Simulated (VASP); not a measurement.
# BeCdS4 (P-6m2) in VASP: single point with PBE

Aim: the single point of BeCdS4 with PBE.

All numbers are computed with VASP 6.6.1; they aren't measurements. Logs are shortened: lines on timing, memory, paths and dates and some standing lists are left out, and cuts for length are marked.

### 1 The cell of the first run

Symmetry: P-6m2, No. 187, hexagonal system. The conventional cell has a = 6.660 Å, b = 6.660 Å, c = 2.904 Å, α = 90.00°, β = 90.00°, γ = 120.00°. Within 3.0 Å of Be (site symmetry -6m2) lie 6 S at 2.29 Å and 2 Be at 2.90 Å. Cd (site symmetry -6m2) has 2 Cd at 2.90 Å and 15 S at 3.64 to 3.85 Å and 3 Be at 3.85 Å within 3.9 Å. S (site symmetry -6m2) has 8 S at 2.53 to 2.90 Å within 3.3 Å. S (site symmetry mm2) has 2 Be at 2.29 Å and 6 S at 2.53 to 3.07 Å within 3.1 Å.

The cell was generated, and may not be a known phase.

### 2 Single point, PBE

INCAR

```
SYSTEM = BeCdS4
PREC = Accurate
ENCUT = 600
EDIFF = 1E-6
ISMEAR = 0
SIGMA = 0.2
LREAL = .False.
LASPH = .True.
NELM = 120
ALGO = Normal
ISIF = 2
LWAVE = .False.
LCHARG = .False.
GGA = PE
NBANDS = 28
GGA_COMPAT = .False.
```

KPOINTS

```
Automatic mesh
0
Gamma
  3 3 4
  0 0 0
```

POSCAR

```
BeCdS4
1.0
    6.6598115491      0.0000000000      0.0000000000
   -3.3299057745      5.7675659859      0.0000000000
    0.0000000000      0.0000000000      2.9040386888
Be Cd S
1 1 4
Direct
    0.0000000000      0.0000000000      0.0000000000
    0.6666666667      0.3333333333      0.0000000000
    0.3333333333      0.6666666667      0.0000000000
    0.6922613947      0.8461306973      0.5000000000
    0.1538693027      0.8461306973      0.5000000000
    0.1538693027      0.3077386053      0.5000000000
```

Potentials or basis: VASP PAW PBE potentials, release 64 (Be, Cd, S).

Started as:

```sh
$ cat potpaw_PBE.64/Be/POTCAR potpaw_PBE.64/Cd/POTCAR potpaw_PBE.64/S/POTCAR > POTCAR
$ mpirun -np 1 vasp_std > vasp.out
```

OUTCAR:

```text
SYSTEM = BeCdS4
   PREC = Accurate
   ENCUT = 600
   EDIFF = 1E-6
   ISMEAR = 0
   LREAL = .False.
   LASPH = .True.
   NELM = 120
   ISIF = 2
   GGA = PE

 ion  position               nearest neighbor table
   1  0.000  0.000  0.000-   6 2.29   6 2.29   4 2.29   4 2.29   5 2.29   5 2.29
   2  0.667  0.333  0.000-
   3  0.333  0.667  0.000-   5 2.53   5 2.53   6 2.53   6 2.53   4 2.53   4 2.53
   4  0.692  0.846  0.500-   1 2.29   1 2.29   3 2.53   3 2.53
   5  0.154  0.846  0.500-   1 2.29   1 2.29   3 2.53   3 2.53
   6  0.154  0.308  0.500-   1 2.29   1 2.29   3 2.53   3 2.53

  LATTYP: Found a hexagonal cell.
 ALAT       =     6.6598115491
 C/A-ratio  =     0.4360541837

  Lattice vectors:

 A1 = (   6.6598115491,   0.0000000000,   0.0000000000)
 A2 = (  -3.3299057745,   5.7675659859,   0.0000000000)
 A3 = (   0.0000000000,   0.0000000000,   2.9040386888)

Analysis of symmetry for initial positions (statically):
=====================================================================
 Subroutine PRICEL returns:
 Original cell was already a primitive cell.

 Routine SETGRP: Setting up the symmetry group for a
 hexagonal supercell.

 Subroutine GETGRP returns: Found 12 space group operations
 (whereof 12 operations were pure point group operations)
 out of a pool of 24 trial point group operations.

The static configuration has the point symmetry D_3h.

Analysis of symmetry for dynamics (positions and initial velocities):
=====================================================================
 Subroutine PRICEL returns:
 Original cell was already a primitive cell.

 Routine SETGRP: Setting up the symmetry group for a
 hexagonal supercell.

 Subroutine GETGRP returns: Found 12 space group operations
 (whereof 12 operations were pure point group operations)
 out of a pool of 24 trial point group operations.

The dynamic configuration has the point symmetry D_3h.

 Subroutine INISYM returns: Found 12 space group operations
 (whereof 12 operations are pure point group operations),
[... 81 lines left out ...]
   ICHARG =      2    charge: 1-file 2-atom 10-const
   ISPIN  =      1    spin polarized calculation?
   LNONCOLLINEAR =      F non collinear calculations
   LSORBIT =      F    spin-orbit coupling
   LASPH  =      T    aspherical Exc in radial PAW
   ENCUT  =  600.0 eV  44.10 Ry    6.64 a.u.  13.30 13.30  5.80*2*pi/ulx,y,z
   NELM   =    120;   NELMIN=  2; NELMDL= -5     # of ELM steps
   EDIFF  = 0.1E-05   stopping-criterion for ELM
   LREAL  =      F    real-space projection
   EDIFFG = 0.1E-04   stopping-criterion for IOM
   NSW    =      0    number of steps for IOM
   IBRION =     -1    ionic relax: 0-MD 1-quasi-New 2-CG
   NFREE  =      0    steps in history (QN), initial steepest desc. (CG)
   ISIF   =      2    stress and relaxation
   ISYM   =      2    0-nonsym 1-usesym 2-fastsym
   POTIM  = 0.5000    time-step for ionic-motion
   TEBEG  =    0.0;   TEEND  =   0.0 temperature during run
   PSTRESS=    0.0 pullay stress
   NELECT =      38.0000    total number of electrons
   NUPDOWN=      -1.0000    fix difference up-down
   EMIN   =  10.00;   EMAX   =-10.00  energy-range for DOS
   EFERMI =   0.00;   METHOD = LEGACY
   ISMEAR =     0;   SIGMA  =   0.20  broadening in eV -4-tet -1-fermi 0-gaus
   EFERMI_NEDOS =   21; number of points for ismear=-14 and -15
   IALGO  =     38    algorithm
   IMIX   =      4    mixing-type and parameters
     AMIX     =   0.40;   BMIX     =  1.00
     AMIX_MAG =   1.60;   BMIX_MAG =  1.00
  volume/ion in A,a.u.               =      18.59       125.46
  Fermi-wavevector in a.u.,A,eV,Ry     =   1.143362  2.160641 17.786577  1.307276
  Thomas-Fermi vector in A             =   2.280057
   LORBIT       =      0    0 simple, 1 ext, 2 COOP (PROOUT), +10 PAW based schemes
   GGA     = PE    functional components
   LHFCALC =     F    Hartree Fock is set to
   AEXX    =    0.0000 exact exchange contribution
   IVDW    =     0    specifies the selected vdW correction
   LEPSILON=     F    determine dielectric tensor
   LRPA    =     F    only Hartree local field effects (RPA)
 non-spin polarized calculation
 Gauss-broadening in eV      SIGMA  =   0.20
  energy-cutoff  :      600.00
  volume of cell :      111.55
 maximum number of plane-waves:      3732
 NGX is ok and might be reduce to    54

 number of electron      37.9999996 magnetization

 Free energy of the ion-electron system (eV)
  ---------------------------------------------------
  ext. energy  EPLUGINS =         0.00000000
  ---------------------------------------------------
  free energy    TOTEN  =       -18.95949081 eV

  energy without entropy =      -18.88333797  energy(sigma->0) =      -18.92141439

 E-fermi :   4.3312     XC(G=0):  -9.9629

 val. band max:        4.2032572656   @ k =   0.3333   0.0000   0.5000
 cond. band min:       4.3816092038   @ k =   0.3333   0.0000   0.2500
 fundamental gap:      0.1783519382
 Fermi energy:         4.3312176632

 k-point     1 :       0.0000    0.0000    0.0000
  band No.  band energies     occupation
      1     -11.7897      2.00000
      2      -8.9857      2.00000
      3      -8.9857      2.00000
      4      -8.0624      2.00000
      5      -4.3519      2.00000
      6      -3.5383      2.00000
[... 268 lines left out ...]
     27      10.6067      0.00000
     28      10.6893      0.00000

------------------------ aborting loop because EDIFF is reached ----------------------------------------

  FORCE on cell =-STRESS in cart. coord.  units (eV):
  Direction    XX          YY          ZZ          XY          YZ          ZX
  --------------------------------------------------------------------------------------
  -------------------------------------------------------------------------------------
  Total       -0.0603209     -0.0603209     -0.5026937     -0.0000000      0.0000000      0.0000000
  in kB       -0.8664067     -0.8664067     -7.2203306     -0.0000000      0.0000000      0.0000000
  external PRESSURE =      -2.9843813 kB  Pullay stress =       0.0000000 kB

 VOLUME and BASIS-vectors are now :
 -----------------------------------------------------------------------------
  energy-cutoff  :      600.00
  volume of cell :      111.55
      direct lattice vectors                 reciprocal lattice vectors
     6.659811549  0.000000000  0.000000000     0.150154399  0.086691683  0.000000000
    -3.329905774  5.767565986  0.000000000     0.000000000  0.173383365  0.000000000
     0.000000000  0.000000000  2.904038689     0.000000000  0.000000000  0.344348029

 POSITION                                       TOTAL-FORCE (eV/Angst)
 -----------------------------------------------------------------------------------
      0.00000      0.00000      0.00000        -0.000000      0.000000     -0.000000
      3.32991      1.92252      0.00000        -0.000000      0.000000     -0.000000
     -0.00000      3.84504      0.00000        -0.000000      0.000000     -0.000000
      1.79279      4.88011      1.45202         0.038021      0.021951      0.000000
     -1.79279      4.88011      1.45202        -0.038021      0.021951      0.000000
      0.00000      1.77490      1.45202        -0.000000     -0.043903     -0.000000
 -----------------------------------------------------------------------------------
    total drift:                               -0.000000      0.000000     -0.000000

  FREE ENERGIE OF THE ION-ELECTRON SYSTEM (eV)
  ---------------------------------------------------
  free  energy   TOTEN  =       -18.9594908120 eV

  energy  without entropy=      -18.8833379715  energy(sigma->0) =      -18.92141439
```

Run time: 61 s. Hardware: 1 thread of Intel Xeon (Emerald Rapids), shared host; peak memory 0.26 GiB.

What came out:

- Free energy: -18.9595 eV
- Pressure: -0.3 GPa
- Largest force: 0.044 eV/Å
- Band gap on the k mesh: zero (bands 19 and 20 overlap by 1.61 eV)

Forces on the atoms (eV/Å):
```
Be   0.000  0.000  0.000
Cd   0.000  0.000  0.000
S    0.000  0.000  0.000
S    0.038  0.022  0.000
S   -0.038  0.022  0.000
S    0.000 -0.044  0.000
```

Caveat: the k points lie up to 0.54 Å⁻¹ apart, too coarse for converged energies and pressures of a metal.

The gap in the log of VASP goes by the Fermi energy; the results here count the filled bands.